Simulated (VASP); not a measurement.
A run of VASP 6.6.1 is set up as follows.

INCAR

```
  PREC = Accurate
  ENCUT = 690
  EDIFF = 1E-6
  ISMEAR = 0
  SIGMA = 0.1
  LREAL = F
  LASPH = T
  NELM = 200
  ALGO = Normal
  ISIF = 2
  LWAVE = F
  LCHARG = F
  ISPIN = 2
  MAGMOM = 1.8 1.8
  LORBIT = 11
  LMAXMIX = 4
  GGA = PS
  NBANDS = 28
  GGA_COMPAT = F
```

KPOINTS

```
Automatic mesh
0
Gamma
  18 18 10
```

POSCAR

```
Co
1.0
    2.5348333078      0.0000000000      0.0000000000
   -1.2674166539      2.1952300389      0.0000000000
    0.0000000000      0.0000000000      4.1003709201
Co
2
Direct
    0.3333333333      0.6666666667      0.2500000000
    0.6666666667      0.3333333333      0.7500000000
```

Potentials or basis: VASP PAW PBE potentials, release 64 (Co_sv).

Command:

```sh
$ cat potpaw_PBE.64/Co_sv/POTCAR > POTCAR
$ mpirun -np 1 vasp_std > vasp.out
```

**Question.** Predict the site moments.

**Answer.** Co +1.70 μB.

**Question.** Predict the net moment.

**Answer.** 3.25 μB per cell.

Stress tensor (GPa, compression positive):
```
-20.17   0.00   0.00
  0.00 -20.17   0.00
  0.00   0.00 -20.07
```

Caveat: the cell stands under tension; the PAW data sets were made with another functional, which shifts forces and pressure a little.

Timing: the PBEsol single point behind this (2 atoms in its input) took 3.3 min of wall time on one MPI rank of Intel Xeon Platinum 8488C (Sapphire Rapids). The host was shared, so the time is rough.
